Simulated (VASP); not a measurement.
A run of VASP 6.6.1:

File INCAR:

```
PREC = Accurate
ENCUT = 500
EDIFF = 1E-7
ISMEAR = 0
SIGMA = 0.2
LREAL = F
LASPH = T
NELM = 120
ALGO = Normal
ISIF = 3
LWAVE = F
LCHARG = F
GGA = PE
IBRION = 2
NSW = 36
EDIFFG = -0.08
GGA_COMPAT = F
NELMIN = 4
```

File KPOINTS:

```
Automatic mesh
0
Gamma
  4 4 4
```

POSCAR

```
Hf4H3
1.0
    4.6000000000      0.0000000000      0.0000000000
    0.0000000000      4.6000000000      0.0000000000
    0.0000000000      0.0000000000      4.6000000000
Hf H
4 3
Direct
    0.0000000000      0.0000000000      0.0000000000
    0.5000000000      0.0000000000      0.5000000000
    0.5000000000      0.5000000000      0.0000000000
    0.0000000000      0.5000000000      0.5000000000
    0.5000000000      0.0000000000      0.0000000000
    0.0000000000      0.5000000000      0.0000000000
    0.0000000000      0.0000000000      0.5000000000
```

Potentials or basis: VASP PAW PBE potentials, release 64 (Hf_pv, H).

Launch:

```bash
$ cat potpaw_PBE.64/Hf_pv/POTCAR potpaw_PBE.64/H/POTCAR > POTCAR
$ mpirun -np 1 vasp_std > vasp.out
```

Hardware: 1 thread of Intel Xeon 8481C (shared host).

Estimate the wall time of this run.

Run time: 2.2 min on 1 thread of Intel Xeon 8481C (shared host), peak memory 0.22 GiB. Counts: scf iterations 34, k points 10, ion steps 3.
